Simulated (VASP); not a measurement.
Here is a VASP 6.6.1 calculation.

File INCAR:

```
SYSTEM = N
PREC     = Accurate       ! precision mode
ENCUT    = 520            ! plane-wave cutoff, eV
EDIFF    = 1E-6           ! SCF threshold, eV
ISMEAR   = -1             ! smearing method
SIGMA    = 0.08           ! smearing width, eV
LREAL    = .FALSE.        ! projectors in reciprocal space
LASPH    = .TRUE.         ! aspherical terms in the spheres
NELM     = 80             ! most SCF steps
ALGO     = Normal         ! electronic algorithm
ISIF     = 2              ! what is computed and relaxed
LWAVE    = .FALSE.        ! write WAVECAR
LCHARG   = .FALSE.        ! write CHGCAR
GGA      = PE             ! functional
NBANDS   = 12             ! bands
```

Contents of KPOINTS:

```
regular mesh
0
G
  13 13 13
  0 0 0
```

Contents of POSCAR:

```
N
1.0
    0.0000000000      2.0514414928      2.1757507621
    2.0514414928      0.0000000000      2.1757507621
    2.0514414928      2.0514414928      0.0000000000
N
2
Direct
    0.0000000000      0.0000000000      0.0000000000
    0.2500000000      0.2500000000      0.2500000000
```

Potentials or basis: VASP PAW PBE potentials, release 64 (N).

Command:

```sh
$ cat potpaw_PBE.64/N/POTCAR > POTCAR
$ mpirun -np 1 vasp_std > vasp.out
```

(1) What does it give for the pressure?

(2) What does it give for the band gap on the k mesh?

## Answers

(1) -0.6 GPa.

(2) zero (bands 5 and 6 overlap by 1.56 eV).

Timing: the PBE single point behind this (2 atoms in its input) took 45 s of wall time on one MPI rank of Intel Xeon 8259CL. The host was shared with other jobs, which can slow a run.
